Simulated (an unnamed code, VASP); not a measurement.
## One calculation of W, two programs

The input INCAR:

```
PREC = Accurate
ENCUT = 520
EDIFF = 1E-6
ISMEAR = -1
SIGMA = 0.1
LREAL = False
LASPH = True
NELM = 80
ALGO = Normal
ISIF = 2
LWAVE = False
LCHARG = True
LELF = True
LVHAR = True
NBANDS = 21
```

KPOINTS

```
Automatic mesh
0
Gamma
  15 15 8
```

POSCAR

```
W
1.0
    2.8079590811      0.0000000000      0.0000000000
   -1.4039795406      2.4317638970      0.0000000000
    0.0000000000      0.0000000000      4.9832780095
W
2
Direct
    0.3333333333      0.6666666667      0.2500000000
    0.6666666667      0.3333333333      0.7500000000
```

Input for the unnamed code:

```yaml
crystal:
  lattice:
    - [2.8079590811, 0.0, 0.0]
    - [-1.4039795406, 2.431763897, 0.0]
    - [0.0, 0.0, 4.9832780095]
  atoms:
    - { symbol: W, position: [0.3333333333, 0.6666666667, 0.25] }
    - { symbol: W, position: [0.6666666667, 0.3333333333, 0.75] }
hamiltonian:
  xc: lda
  pseudopotentials:
    kind: paw
    paw:
      W: "pseudopotentials/W.paw"
basis:
  ecutwfc: 420
  fft_grid_basis: typed
kpoints:
  mp_grid: { grid: [15, 15, 8], shift: [0, 0, 0] }
magnetization:
  spin_polarized: false
scf:
  occupations: { method: fermi_dirac, width: 0.1 }
  lower_state_search: "off"
output:
  stress: true
```

Alike in both runs: task single point; functional LDA; k mesh 15 × 15 × 8; occupations fermi-dirac, width 0.1 eV; no spin polarisation.

```csv
,VASP,unnamed code
version,VASP 6.6.1,unnamed code
potentials or method,"VASP PAW LDA potentials, release 64 (W_sv), cutoff 520 eV","plane waves (420 eV) with PAW, scalar-relativistic"
valence electrons in the cell,28,28
```

VASP gave:

```
pressure (GPa)                                                : -19.2
traceless stress, the component that is largest in VASP (GPa) : 2.06
```

**Question.** Estimate the unnamed code's values.

**Answer.** Pressure (GPa): -20.5; traceless stress, the component that is largest in VASP (GPa): 2.33.

LDA's correlation is that of Perdew and Zunger in VASP and of Perdew and Wang (1992) in the unnamed code.

Spin-orbit coupling is off throughout.
